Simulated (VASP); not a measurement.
Input of a VASP 6.6.1 run:

Contents of INCAR:

```
PREC     = Accurate       # precision mode
ENCUT    = 600            # plane-wave cutoff, eV
EDIFF    = 1E-6           # SCF threshold, eV
ISMEAR   = 1              # smearing method
SIGMA    = 0.05           # smearing width, eV
LREAL    = F              # projectors in reciprocal space
LASPH    = T              # aspherical terms in the spheres
NELM     = 120            # most SCF steps
ALGO     = Normal         # electronic algorithm
ISIF     = 2              # what is computed and relaxed
LWAVE    = F              # write WAVECAR
LCHARG   = T              # write CHGCAR
GGA      = CA             # functional
LELF     = T              # ELF
LVHAR    = T            
NBANDS   = 13             # bands
GGA_COMPAT= F
```

The input KPOINTS:

```
Automatic mesh
0
Gamma
  8 8 5
```

File POSCAR:

```
SrMg
1.0
    4.0516740000      0.0000000000      0.0000000000
   -2.0258370000      3.5088526119      0.0000000000
    0.0000000000      0.0000000000      5.5893800000
Sr Mg
1 1
Direct
    0.0000000000      0.0000000000      0.0000000000
    0.6666666667      0.3333333333      0.5000000000
```

Potentials or basis: VASP PAW LDA potentials, release 64 (Sr_sv, Mg).

The run is started by

```bash
$ cat potpaw_LDA.64/Sr_sv/POTCAR potpaw_LDA.64/Mg/POTCAR > POTCAR
$ mpirun -np 1 vasp_std > vasp.out
```

Task: What does it give for the pressure?

Result: -1.6 GPa.

Task: Estimate the band gap on the k mesh.

Result: Zero (bands 6 and 7 overlap by 0.48 eV).

Stress tensor (GPa, compression positive):
```
-1.41  0.00  0.00
 0.00 -1.41  0.00
 0.00  0.00 -1.97
```

Timing: the LDA single point behind this (2 atoms in its input) took 44 s on one MPI rank of Intel Xeon 8259CL. The host was shared with other jobs, which can slow a run.
